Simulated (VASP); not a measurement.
# GaP (F-43m) in VASP: further runs

Runs on GaP. Level: PBE. Tasks: single point.

Program: VASP 6.6.1. These are calculated values, not measurements. Logs are shortened: lines on timing, memory, paths and dates and some standing lists are left out, and cuts for length are marked.

## (1) The cell of the first run

It takes space group F-43m (No. 216, cubic). Conventional cell: a = 5.451 Å, b = 5.451 Å, c = 5.451 Å, α = 90.00°, β = 90.00°, γ = 90.00°. Ga (site symmetry -43m) has 4 P at 2.36 Å within 3.1 Å. P (site symmetry -43m) has 4 Ga at 2.36 Å within 3.1 Å.

## (2) Single point, PBE

INCAR reads:

```
PREC     = Accurate       # precision mode
ENCUT    = 500            # plane-wave cutoff, eV
EDIFF    = 1E-6           # SCF threshold, eV
ISMEAR   = 0              # smearing method
SIGMA    = 0.01           # smearing width, eV
LREAL    = F              # projectors in reciprocal space
LASPH    = T              # aspherical terms in the spheres
NELM     = 120            # most SCF steps
ALGO     = Normal         # electronic algorithm
ISIF     = 2              # what is computed and relaxed
LWAVE    = F              # write WAVECAR
LCHARG   = T              # write CHGCAR
GGA      = PE             # functional
LELF     = T              # ELF
LVHAR    = T            
NBANDS   = 16             # bands
GGA_COMPAT= F
```

KPOINTS reads:

```
Automatic mesh
0
Gamma
  12 12 12
```

POSCAR reads:

```
GaP
1.0
    0.0000000000      2.7254102038      2.7254102038
    2.7254102038      0.0000000000      2.7254102038
    2.7254102038      2.7254102038      0.0000000000
Ga P
1 1
Direct
    0.0000000000      0.0000000000      0.0000000000
    0.2500000000      0.2500000000      0.2500000000
```

Potentials or basis: VASP PAW PBE potentials, release 64 (Ga_d, P).

Started as:

```sh
$ cat potpaw_PBE.64/Ga_d/POTCAR potpaw_PBE.64/P/POTCAR > POTCAR
$ mpirun -np 1 vasp_std > vasp.out
```

OUTCAR:

```text
PREC = Accurate
   ENCUT = 500
   EDIFF = 1E-6
   ISMEAR = 0
   LREAL = F
   LASPH = T
   NELM = 120
   ISIF = 2
   GGA = PE

 ion  position               nearest neighbor table
   1  0.000  0.000  0.000-   2 2.36   2 2.36   2 2.36   2 2.36
   2  0.250  0.250  0.250-   1 2.36   1 2.36   1 2.36   1 2.36

  LATTYP: Found a face centered cubic cell.
 ALAT       =     5.4508204076

  Lattice vectors:

 A1 = (   0.0000000000,   2.7254102038,   2.7254102038)
 A2 = (   2.7254102038,   0.0000000000,   2.7254102038)
 A3 = (   2.7254102038,   2.7254102038,   0.0000000000)

Analysis of symmetry for initial positions (statically):
=====================================================================
 Subroutine PRICEL returns:
 Original cell was already a primitive cell.

 Routine SETGRP: Setting up the symmetry group for a
 face centered cubic supercell.

 Subroutine GETGRP returns: Found 24 space group operations
 (whereof 24 operations were pure point group operations)
 out of a pool of 48 trial point group operations.

The static configuration has the point symmetry T_d .

Analysis of symmetry for dynamics (positions and initial velocities):
=====================================================================
 Subroutine PRICEL returns:
 Original cell was already a primitive cell.

 Routine SETGRP: Setting up the symmetry group for a
 face centered cubic supercell.

 Subroutine GETGRP returns: Found 24 space group operations
 (whereof 24 operations were pure point group operations)
 out of a pool of 48 trial point group operations.

The dynamic configuration has the point symmetry T_d .

 Subroutine INISYM returns: Found 24 space group operations
 (whereof 24 operations are pure point group operations),
 and found     1 'primitive' translations

----------------------------------------------------------------------------------------

                                     Primitive cell

  volume of cell :      40.4879

  direct lattice vectors                    reciprocal lattice vectors
     0.000000000  2.725410204  2.725410204    -0.183458622  0.183458622  0.183458622
     2.725410204  0.000000000  2.725410204     0.183458622 -0.183458622  0.183458622
     2.725410204  2.725410204  0.000000000     0.183458622  0.183458622 -0.183458622

  length of vectors
     3.854312073  3.854312073  3.854312073     0.317759654  0.317759654  0.317759654

  position of ions in fractional coordinates (direct lattice)
     0.000000000  0.000000000  0.000000000
     0.250000000  0.250000000  0.250000000

  ion indices of the primitive-cell ions
   primitive index   ion index
                 1           1
                 2           2

----------------------------------------------------------------------------------------

 KPOINTS: Automatic mesh

Automatic generation of k-mesh.
 Grid dimensions read from file:
 generate k-points for:   12   12   12

 Generating k-lattice:

  Cartesian coordinates                     Fractional coordinates (reciprocal lattice)
    -0.015288218  0.015288218  0.015288218     0.083333333  0.000000000  0.000000000
     0.015288218 -0.015288218  0.015288218     0.000000000  0.083333333  0.000000000
     0.015288218  0.015288218 -0.015288218     0.000000000  0.000000000  0.083333333

  Length of vectors
     0.026479971  0.026479971  0.026479971

  Shift w.r.t. Gamma in fractional coordinates (k-lattice)
     0.000000000  0.000000000  0.000000000

 Subroutine IBZKPT returns following result:
 ===========================================

 Found     72 irreducible k-points:

 Following reciprocal coordinates:
            Coordinates               Weight
  0.000000  0.000000  0.000000      1.000000
  0.083333  0.000000  0.000000      8.000000
  0.166667  0.000000  0.000000      8.000000
  0.250000  0.000000  0.000000      8.000000
  0.333333  0.000000  0.000000      8.000000
  0.416667  0.000000  0.000000      8.000000
[... 16 lines left out ...]
  0.500000  0.166667  0.000000     24.000000
 -0.416667  0.166667  0.000000     24.000000
 [... further k-points ...]
   k-points           NKPTS =     72   k-points in BZ     NKDIM =     72   number of bands    NBANDS=     16
   number of dos      NEDOS =    301   number of ions     NIONS =      2
   total plane-waves  NPLWV =  21952
   dimension x,y,z NGX =    28 NGY =   28 NGZ =   28
   dimension x,y,z NGXF=    56 NGYF=   56 NGZF=   56
   ions per type =               1   1
   NGX,Y,Z   is equivalent  to a cutoff of  12.08, 12.08, 12.08 a.u.
   NGXF,Y,Z  is equivalent  to a cutoff of  24.15, 24.15, 24.15 a.u.
 SYSTEM =  unknown system
   PREC   = accura    normal or accurate (medium, high low for compatibility)
   ISTART =      0    job   : 0-new  1-cont  2-samecut
   ICHARG =      2    charge: 1-file 2-atom 10-const
   ISPIN  =      1    spin polarized calculation?
   LNONCOLLINEAR =      F non collinear calculations
   LSORBIT =      F    spin-orbit coupling
   LASPH  =      T    aspherical Exc in radial PAW
   ENCUT  =  500.0 eV  36.75 Ry    6.06 a.u.   7.03  7.03  7.03*2*pi/ulx,y,z
   NELM   =    120;   NELMIN=  2; NELMDL= -5     # of ELM steps
   EDIFF  = 0.1E-05   stopping-criterion for ELM
   LREAL  =      F    real-space projection
   EDIFFG = 0.1E-04   stopping-criterion for IOM
   NSW    =      0    number of steps for IOM
   IBRION =     -1    ionic relax: 0-MD 1-quasi-New 2-CG
   NFREE  =      0    steps in history (QN), initial steepest desc. (CG)
   ISIF   =      2    stress and relaxation
   ISYM   =      2    0-nonsym 1-usesym 2-fastsym
   POTIM  = 0.5000    time-step for ionic-motion
   TEBEG  =    0.0;   TEEND  =   0.0 temperature during run
   PSTRESS=    0.0 pullay stress
   NELECT =      18.0000    total number of electrons
   NUPDOWN=      -1.0000    fix difference up-down
   EMIN   =  10.00;   EMAX   =-10.00  energy-range for DOS
   EFERMI =   0.00;   METHOD = LEGACY
   ISMEAR =     0;   SIGMA  =   0.01  broadening in eV -4-tet -1-fermi 0-gaus
   EFERMI_NEDOS =   21; number of points for ismear=-14 and -15
   IALGO  =     38    algorithm
   IMIX   =      4    mixing-type and parameters
     AMIX     =   0.40;   BMIX     =  1.00
     AMIX_MAG =   1.60;   BMIX_MAG =  1.00
  volume/ion in A,a.u.               =      20.24       136.61
  Fermi-wavevector in a.u.,A,eV,Ry     =   1.249464  2.361145 21.240879  1.561161
  Thomas-Fermi vector in A             =   2.383503
   LORBIT       =      0    0 simple, 1 ext, 2 COOP (PROOUT), +10 PAW based schemes
   GGA     = PE    functional components
   LHFCALC =     F    Hartree Fock is set to
   AEXX    =    0.0000 exact exchange contribution
   IVDW    =     0    specifies the selected vdW correction
   LEPSILON=     F    determine dielectric tensor
   LRPA    =     F    only Hartree local field effects (RPA)
 non-spin polarized calculation
 Gauss-broadening in eV      SIGMA  =   0.01
  energy-cutoff  :      500.00
  volume of cell :       40.49
 maximum number of plane-waves:      1056
   NGX = 13   NGY = 13   NGZ = 13

 number of electron      18.0000016 magnetization

 Free energy of the ion-electron system (eV)
  ---------------------------------------------------
  ext. energy  EPLUGINS =         0.00000000
  ---------------------------------------------------
  free energy    TOTEN  =        -9.11847695 eV

  energy without entropy =       -9.11847695  energy(sigma->0) =       -9.11847695

 E-fermi :   4.7484     XC(G=0):  -9.8329

 val. band max:        4.6489972334   @ k =   0.0000   0.0000   0.0000
 cond. band min:       6.2428604569   @ k =   0.4167   0.4167   0.0000
 fundamental gap:      1.5938632235
 Fermi energy:         4.7484188413

 k-point     1 :       0.0000    0.0000    0.0000
  band No.  band energies     occupation
      1      -9.8997      2.00000
      2      -9.8997      2.00000
      3      -9.8997      2.00000
      4      -9.8001      2.00000
      5      -9.8001      2.00000
      6      -7.8412      2.00000
[... 8 lines left out ...]
     15      14.4371      0.00000
     16      14.4371      0.00000

 k-point     2 :       0.0833    0.0000    0.0000
  band No.  band energies     occupation
      1      -9.9061      2.00000
      2      -9.8976      2.00000
      3      -9.8976      2.00000
      4      -9.8001      2.00000
      5      -9.8001      2.00000
      6      -7.7506      2.00000
[... 8 lines left out ...]
     15      14.0793      0.00000
     16      14.0793      0.00000

 k-point     3 :       0.1667    0.0000    0.0000
  band No.  band energies     occupation
      1      -9.9227      2.00000
      2      -9.8919      2.00000
      3      -9.8919      2.00000
      4      -9.7999      2.00000
      5      -9.7999      2.00000
      6      -7.4851      2.00000
[... 8 lines left out ...]
     15      13.6185      0.00000
     16      14.7066      0.00000

 k-point     4 :       0.2500    0.0000    0.0000
  band No.  band energies     occupation
      1      -9.9436      2.00000
      2      -9.8851      2.00000
      3      -9.8851      2.00000
      4      -9.7988      2.00000
      5      -9.7988      2.00000
      6      -7.0654      2.00000
[... 8 lines left out ...]
     15      13.6320      0.00000
     16      14.5781      0.00000
[... 324 lines left out ...]
 k-point    22 :       0.4167    0.1667    0.0000
  band No.  band energies     occupation
      1      -9.9786      2.00000
      2      -9.8706      2.00000
      3      -9.8653      2.00000
      4      -9.8086      2.00000
      5      -9.7892      2.00000
      6      -6.0792      2.00000
[... 8 lines left out ...]
     15      16.2156      0.00000
     16      16.2203      0.00000

 k-point    23 :       0.5000    0.1667    0.0000
  band No.  band energies     occupation
      1      -9.9847      2.00000
      2      -9.8700      2.00000
      3      -9.8638      2.00000
      4      -9.8041      2.00000
      5      -9.7904      2.00000
      6      -5.6344      2.00000
[... 8 lines left out ...]
     15      16.3539      0.00000
     16      16.9361      0.00000

 k-point    24 :      -0.4167    0.1667    0.0000
  band No.  band energies     occupation
      1      -9.9843      2.00000
      2      -9.8705      2.00000
      3      -9.8649      2.00000
      4      -9.7997      2.00000
      5      -9.7941      2.00000
      6      -5.5578      2.00000
[... 8 lines left out ...]
     15      15.0086      0.00000
     16      16.6595      0.00000

 [... further k-points ...]

------------------------ aborting loop because EDIFF is reached ----------------------------------------

  FORCE on cell =-STRESS in cart. coord.  units (eV):
  Direction    XX          YY          ZZ          XY          YZ          ZX
  --------------------------------------------------------------------------------------
  -------------------------------------------------------------------------------------
  Total        0.6071740      0.6071740      0.6071740     -0.0000000     -0.0000000      0.0000000
  in kB       24.0269226     24.0269226     24.0269226     -0.0000000     -0.0000000      0.0000000
  external PRESSURE =      24.0269226 kB  Pullay stress =       0.0000000 kB

 VOLUME and BASIS-vectors are now :
 -----------------------------------------------------------------------------
  energy-cutoff  :      500.00
  volume of cell :       40.49
      direct lattice vectors                 reciprocal lattice vectors
     0.000000000  2.725410204  2.725410204    -0.183458622  0.183458622  0.183458622
     2.725410204  0.000000000  2.725410204     0.183458622 -0.183458622  0.183458622
     2.725410204  2.725410204  0.000000000     0.183458622  0.183458622 -0.183458622

 POSITION                                       TOTAL-FORCE (eV/Angst)
 -----------------------------------------------------------------------------------
      0.00000      0.00000      0.00000         0.000000      0.000000     -0.000000
      1.36271      1.36271      1.36271        -0.000000     -0.000000      0.000000
 -----------------------------------------------------------------------------------
    total drift:                                0.000001      0.000001      0.000001

  FREE ENERGIE OF THE ION-ELECTRON SYSTEM (eV)
  ---------------------------------------------------
  free  energy   TOTEN  =        -9.1184769506 eV

  energy  without entropy=       -9.1184769506  energy(sigma->0) =       -9.11847695
```

Wall time 29 s (1 thread of Intel Xeon (Emerald Rapids), shared host); peak memory 0.18 GiB.

What came out:

```
Free energy            : -9.1185 eV
Pressure               : 2.4 GPa
Band gap on the k mesh : 1.59 eV (least direct gap 1.83 eV)
```

A k mesh can miss the band edges.

## (3) Single point, PBE

INCAR reads:

```
SYSTEM = GaP
  PREC = Accurate
  ENCUT = 500
  EDIFF = 1E-6
  ISMEAR = 0
  SIGMA = 0.01
  LREAL = .False.
  LASPH = .True.
  NELM = 120
  ALGO = Normal
  ISIF = 2
  LWAVE = .False.
  LCHARG = .False.
  GGA = PE
  NBANDS = 16
  GGA_COMPAT = .False.
```

KPOINTS reads:

```
Automatic mesh
0
Gamma
  6 6 6
  0 0 0
```

POSCAR is that of step 2.

Potentials or basis: VASP PAW PBE potentials, release 64 (Ga_d, P).

Started as:

```sh
$ cat potpaw_PBE.64/Ga_d/POTCAR potpaw_PBE.64/P/POTCAR > POTCAR
$ mpirun -np 1 vasp_std > vasp.out
```

Run time: 14 s. Hardware: 1 thread of Intel Xeon 8481C, shared host; peak memory 0.15 GiB.

It converged, with:

| Quantity | Value |
| --- | --- |
| Free energy | -9.1024 eV |
| Pressure | 2.4 GPa |
| Band gap on the k mesh | 1.65 eV (least direct gap 1.82 eV) |

Levels at points of the mesh, in eV from the valence-band top:
| k point | band 6 | band 7 | band 8 | band 9 | band 10 | band 11 | band 12 | band 13 |
| --- | --- | --- | --- | --- | --- | --- | --- | --- |
| (0.00, 0.00, 0.00) | -12.49 | 0.00 | 0.00 | 0.00 | 1.82 | 3.89 | 3.89 | 3.89 |
| (0.50, 0.00, 0.00) | -10.43 | -6.63 | -1.12 | -1.12 | 1.67 | 4.72 | 4.72 | 8.28 |
| (0.50, 0.50, 0.00) | -9.53 | -6.76 | -2.68 | -2.68 | 1.65 | 1.82 | 10.59 | 10.59 |
